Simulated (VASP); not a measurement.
# InAs in VASP: further runs, part 2 of 2

VASP 6.6.1. The steps go on from the part before.

### Step 4. Single point, PBE+D3(BJ) (layers slid over each other)

File INCAR:

```
SYSTEM = InAs
PREC     = Accurate       ! precision mode
ENCUT    = 400            ! plane-wave cutoff, eV
EDIFF    = 1E-6           ! SCF threshold, eV
ISMEAR   = 0              ! smearing method
SIGMA    = 0.05           ! smearing width, eV
LREAL    = .FALSE.        ! projectors in reciprocal space
LASPH    = .TRUE.         ! aspherical terms in the spheres
NELM     = 120            ! most SCF steps
ALGO     = Normal         ! electronic algorithm
ISIF     = 2              ! what is computed and relaxed
LWAVE    = .FALSE.        ! write WAVECAR
LCHARG   = .TRUE.         ! write CHGCAR
LDIPOL   = .TRUE.       
IDIPOL   = 3            
DIPOL    = 0.5 0.5 0.366
GGA      = PE             ! functional
IVDW     = 12             ! dispersion correction
LELF     = .TRUE.         ! ELF
LVHAR    = .TRUE.       
LVACPOTAV= .TRUE.       
NBANDS   = 26             ! bands
GGA_COMPAT= .FALSE.      
NELMDL   = -8
```

File KPOINTS:

```
Automatic mesh
0
G
  6 6 1
  0 0 0
```

File POSCAR:

```
InAs
1.0
    4.3353547912      0.0000000000      0.0000000000
   -2.1676773956      3.7545273836      0.0000000000
    0.0000000000      0.0000000000     18.8390652132
In As
2 2
Direct
    0.3333333333      0.6666666667      0.2744049425
    1.2222222222     -0.2222222222      0.4925438236
    0.6666666667      0.3333333333      0.2388653550
    0.8888888889      0.1111111111      0.4570042361
```

Potentials or basis: VASP PAW PBE potentials, release 64 (In_d, As).

On the command line:

```sh
$ cat potpaw_PBE.64/In_d/POTCAR potpaw_PBE.64/As/POTCAR > POTCAR
$ mpirun -np 1 vasp_std > vasp.out
```

OUTCAR:

```text
SYSTEM = InAs
   PREC = Accurate
   ENCUT = 400
   EDIFF = 1E-6
   ISMEAR = 0
   LREAL = .FALSE.
   LASPH = .TRUE.
   NELM = 120
   ISIF = 2
   GGA = PE
   IVDW = 12
   NELMDL = -8
 IVDW          = 12

 ion  position               nearest neighbor table
   1  0.333  0.667  0.274-   3 2.59   3 2.59   3 2.59
   2  0.222  0.778  0.493-   4 2.59   4 2.59   4 2.59
   3  0.667  0.333  0.239-   1 2.59   1 2.59   1 2.59
   4  0.889  0.111  0.457-   2 2.59   2 2.59   2 2.59

  LATTYP: Found a hexagonal cell.
 ALAT       =     4.3353547912
 C/A-ratio  =     4.3454494777

  Lattice vectors:

 A1 = (   4.3353547912,   0.0000000000,   0.0000000000)
 A2 = (  -2.1676773956,   3.7545273836,   0.0000000000)
 A3 = (   0.0000000000,   0.0000000000,  18.8390652132)

Analysis of symmetry for initial positions (statically):
=====================================================================
 Subroutine PRICEL returns:
 Original cell was already a primitive cell.

 Routine SETGRP: Setting up the symmetry group for a
 hexagonal supercell.

 Subroutine GETGRP returns: Found  2 space group operations
 (whereof  2 operations were pure point group operations)
[... 159 lines left out ...]

 val. band max:       -1.4084959045   @ k =   0.0000   0.0000   0.0000
 cond. band min:      -1.1662852906   @ k =   0.0000   0.0000   0.0000
 fundamental gap:      0.2422106139
 Fermi energy:        -1.2811408789

 k-point     1 :       0.0000    0.0000    0.0000
  band No.  band energies     occupation
      1     -16.2011      2.00000
      2     -16.0892      2.00000
      3     -16.0885      2.00000
      4     -16.0049      2.00000
      5     -16.0026      2.00000
      6     -15.4956      2.00000
[... 366 lines left out ...]
     25       4.4924      0.00000
     26       4.9982      0.00000

------------------------ aborting loop because EDIFF is reached ----------------------------------------

 Edisp (eV)   -0.77024

 E8    (eV) :    -0.3689

  FORCE on cell =-STRESS in cart. coord.  units (eV):
  Direction    XX          YY          ZZ          XY          YZ          ZX
  --------------------------------------------------------------------------------------
  -------------------------------------------------------------------------------------
  Total       0.02304    -0.05163    -0.45805    -0.06467    -0.03957     0.06854
  in kB       0.12036    -0.26977    -2.39325    -0.33786    -0.20677     0.35814
  external pressure =       -0.85 kB  Pullay stress =        0.00 kB

 VOLUME and BASIS-vectors are now :
 -----------------------------------------------------------------------------
  energy-cutoff  :      400.00
  volume of cell :      306.65
      direct lattice vectors                 reciprocal lattice vectors
     4.335354791  0.000000000  0.000000000     0.230661629  0.133172554  0.000000000
    -2.167677396  3.754527384  0.000000000     0.000000000  0.266345108  0.000000000
     0.000000000  0.000000000 18.839065213     0.000000000  0.000000000  0.053081190

 POSITION                                       TOTAL-FORCE (eV/Angst)
 -----------------------------------------------------------------------------------
     -0.00000      2.50302      5.16953         0.048167     -0.027809      0.162896
     -0.72256      2.92019      9.27907        -0.054126      0.031250      0.049739
      2.16768      1.25151      4.50000        -0.065965      0.038085     -0.027536
      3.61280      0.41717      8.60953         0.071924     -0.041525     -0.185099
 -----------------------------------------------------------------------------------
    total drift:                                0.000285     -0.000165     -0.001481

  FREE ENERGIE OF THE ION-ELECTRON SYSTEM (eV)
  ---------------------------------------------------
  free  energy   TOTEN  =       -14.6201293160 eV

  energy  without entropy=      -14.6201209071  energy(sigma->0) =      -14.62012511

 vacuum level on the upper side and lower side of the slab         2.446         4.066
```

OSZICAR:

```text
N       E                     dE             d eps       ncg     rms          rms(c)
DAV:   1     0.250866665555E+03    0.25087E+03   -0.13158E+04   732   0.948E+02
DAV:   2     0.896108673423E+01   -0.24191E+03   -0.23665E+03   780   0.267E+02
DAV:   3    -0.138725908333E+02   -0.22834E+02   -0.22724E+02   844   0.109E+02
[... 17 lines left out ...]
DAV:  21    -0.138498565901E+02   -0.61380E-04   -0.20299E-06   676   0.588E-03    0.867E-04
DAV:  22    -0.138498771080E+02   -0.20518E-04   -0.83465E-07   654   0.297E-03    0.604E-04
DAV:  23    -0.138498858188E+02   -0.87108E-05   -0.39803E-07   536   0.203E-03    0.336E-04
DAV:  24    -0.138498894881E+02   -0.36693E-05   -0.27322E-07   538   0.189E-03    0.197E-04
DAV:  25    -0.138498898208E+02   -0.33274E-06   -0.27372E-08   624   0.113E-03
   1 F= -.14620129E+02 E0= -.14620125E+02  d E =-.840885E-05
```

stdout:

```text
POSCAR found type information on POSCAR InAs
 POSCAR found :  2 types and       4 ions
 scaLAPACK will be used
 LDA part: xc-table for (Slater+PW92), standard interpolation
 POSCAR, INCAR and KPOINTS ok, starting setup
 FFT: planning ... GRIDC
 FFT: planning ... GRID_SOFT
 FFT: planning ... GRID
 WAVECAR not read
 entering main loop
 -----------------------------------------------------------------------------
|                                                                             |
|           W    W    AA    RRRRR   N    N  II  N    N   GGGG   !!!           |
|           W    W   A  A   R    R  NN   N  II  NN   N  G    G  !!!           |
|           W    W  A    A  R    R  N N  N  II  N N  N  G       !!!           |
|           W WW W  AAAAAA  RRRRR   N  N N  II  N  N N  G  GGG   !            |
|           WW  WW  A    A  R   R   N   NN  II  N   NN  G    G                |
|           W    W  A    A  R    R  N    N  II  N    N   GGGG   !!!           |
|                                                                             |
|     Did not find any points to average over, which means that no vacuum     |
|     field-free region was found. Please increase the size of  your cell     |
|     in the dimension of the dipole correction to obtain accurate            |
|     workfunction values.                                                    |
|                                                                             |
 -----------------------------------------------------------------------------
```

Wall time 3.3 min (1 thread of Intel Xeon 8481C, shared host); peak memory 0.34 GiB.

Results:

```yaml
Free_energy: -14.6201 eV
Largest_force: 0.203 eV/Å
Band_gap_on_the_k_mesh: 0.24 eV
Dispersion_energy_per_atom: -0.193 eV
```

Forces in eV/Å, atoms in the order of the input:
```
In   0.048 -0.028  0.163
In  -0.054  0.031  0.050
As  -0.066  0.038 -0.028
As   0.072 -0.042 -0.185
```

Levels at points of the mesh, in eV from the valence-band top:
| k point | band 15 | band 16 | band 17 | band 18 | band 19 | band 20 | band 21 | band 22 |
| --- | --- | --- | --- | --- | --- | --- | --- | --- |
| (0.00, 0.00, 0.00) | -0.77 | -0.74 | 0.00 | 0.00 | 0.24 | 0.86 | 2.49 | 4.16 |
| (0.50, 0.00, 0.00) | -1.99 | -1.37 | -1.19 | -0.54 | 0.97 | 1.52 | 2.22 | 2.95 |
| (0.50, 0.50, 0.00) | -2.00 | -1.38 | -1.23 | -0.42 | 0.86 | 1.44 | 2.36 | 3.06 |

Caveat: the cell differs from its parent crystal (layers slid over each other); semilocal functionals underestimate gaps, and a narrow one can read as zero; spin-orbit coupling is left out, which moves the levels of the heavy elements.

### Step 5. Overview

| cell | gap on the mesh (eV) | largest force (eV/Å) |
| --- | --- | --- |
| as given, atomic positions A | 0.07 | 0.17 |
| as given, atomic positions B | 0.08 | 0.12 |
| as given, atomic positions C | 0.24 | 0.20 |

Alike in all rows: task single point; level PBE+D3(BJ); potentials or basis VASP PAW PBE potentials, release 64 (In_d, As); no spin polarisation; k mesh 6 × 6 × 1; cutoff (eV) 400; smearing gaussian 0.05 eV.

Caveats: semilocal functionals underestimate gaps, and a narrow one can read as zero; spin-orbit coupling is left out, which moves the levels of the heavy elements.

Total energies depend on the potentials used, so only differences within one code and one set of settings carry meaning.
